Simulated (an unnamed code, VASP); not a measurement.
**Two plane-wave programs on Nb2Te2S**

The input INCAR:

```
SYSTEM = Nb2Te2S
PREC = Accurate
ENCUT = 600
EDIFF = 1E-6
ISMEAR = 0
SIGMA = 0.1
LREAL = .False.
LASPH = .True.
NELM = 60
ALGO = Normal
ISIF = 3
LWAVE = .False.
LCHARG = .False.
GGA = PE
IBRION = 2
NSW = 100
EDIFFG = -0.01
```

File KPOINTS:

```
regular mesh
0
Gamma
  12 12 6
  0 0 0
```

Contents of POSCAR:

```
Nb2Te2S
1.0
    4.3865460094      0.0000000000      0.0000000000
   -2.1932730047      3.7988602790      0.0000000000
    0.0000000000      0.0000000000      7.9846257911
Nb Te S
2 2 1
Direct
    0.3333333333      0.6666666667      0.0886199390
    0.6666666667      0.3333333333      0.9113800610
    0.3333333333      0.6666666667      0.7298657606
    0.6666666667      0.3333333333      0.2701342394
    0.0000000000      0.0000000000      0.0000000000
```

Input for the unnamed code:

```yaml
crystal:
  lattice:
    - [4.3865460094, 0.0, 0.0]
    - [-2.1932730047, 3.798860279, 0.0]
    - [0.0, 0.0, 7.9846257911]
  atoms:
    - { symbol: Nb, position: [0.3333333333, 0.6666666667, 0.088619939] }
    - { symbol: Nb, position: [0.6666666667, 0.3333333333, 0.911380061] }
    - { symbol: Te, position: [0.3333333333, 0.6666666667, 0.7298657606] }
    - { symbol: Te, position: [0.6666666667, 0.3333333333, 0.2701342394] }
    - { symbol: S, position: [0.0, 0.0, 0.0] }
basis:
  ecutwfc: 420
kpoints:
  mp_grid: { grid: [12, 12, 6] }
hamiltonian:
  xc: pbe
scf:
  occupations: { method: gaussian, width: 0.1 }
output:
  forces: true
  stress: true
  eigenvalues: true
relax:
  adjacent_minimum: "off"
  f_tol: 0.01
  max_steps: 80
  cell: { stress_tol: 0.05 }
```

Change from the starting cell: species swapped into the Gd2SeO2 type (P-3m1, No. 164).

Alike in both runs: task relaxation of cell and atoms; functional PBE; k mesh 12 × 12 × 6; occupations gaussian, width 0.1 eV; no spin polarisation.

|  | VASP | unnamed code |
| --- | --- | --- |
| version | VASP 6.6.1 | unnamed code |
| potentials or method | VASP PAW PBE potentials, release 64 (Nb_sv, Te, S) | scalar-relativistic, plane waves, PAW |
| plane-wave cutoff (eV) | 600 | 420 |
| valence electrons in the cell | 44 | 64 |

VASP gave:

* gap on the k mesh at the Fermi level, each at its own relaxed structure (eV): none
* relaxed volume (Å³/atom): 26.89
* relaxed length of the cell vector where the two differ most in proportion (Å): 8.080

Q: What did the unnamed code give for the same quantities?

A: gap on the k mesh at the Fermi level, each at its own relaxed structure (eV): none; relaxed volume (Å³/atom): 27.32; relaxed length of the cell vector where the two differ most in proportion (Å): 8.204.

A gap of «none» marks a metal or a gap that the smearing closes. VASP's potentials hold 44 valence electrons a cell and the unnamed code's 64, so a difference there can come from the potentials and not from the codes.

Neither program's run includes spin-orbit coupling.

How long it took:

|  | unnamed code | VASP |
| --- | --- | --- |
| wall time | 85 s | not given |
| run on | 1 thread | 1 core |
| processor | Intel Xeon 6975P-C (Granite Rapids) | Intel Xeon 6975P-C (Granite Rapids) |
| launch command | `dft run input.yaml --threads 1 --pin off --max-ram 2560MiB --backend cpu --events-out ev --progress --plain --runs-dir out` | `mpirun -np 1 vasp_std > vasp.out` |

Each run was timed once on a host shared with other jobs, which can slow it. The unnamed code's time covers its whole relaxation, of 6 steps. The unnamed code was a development build. These times show the scale of the cost.
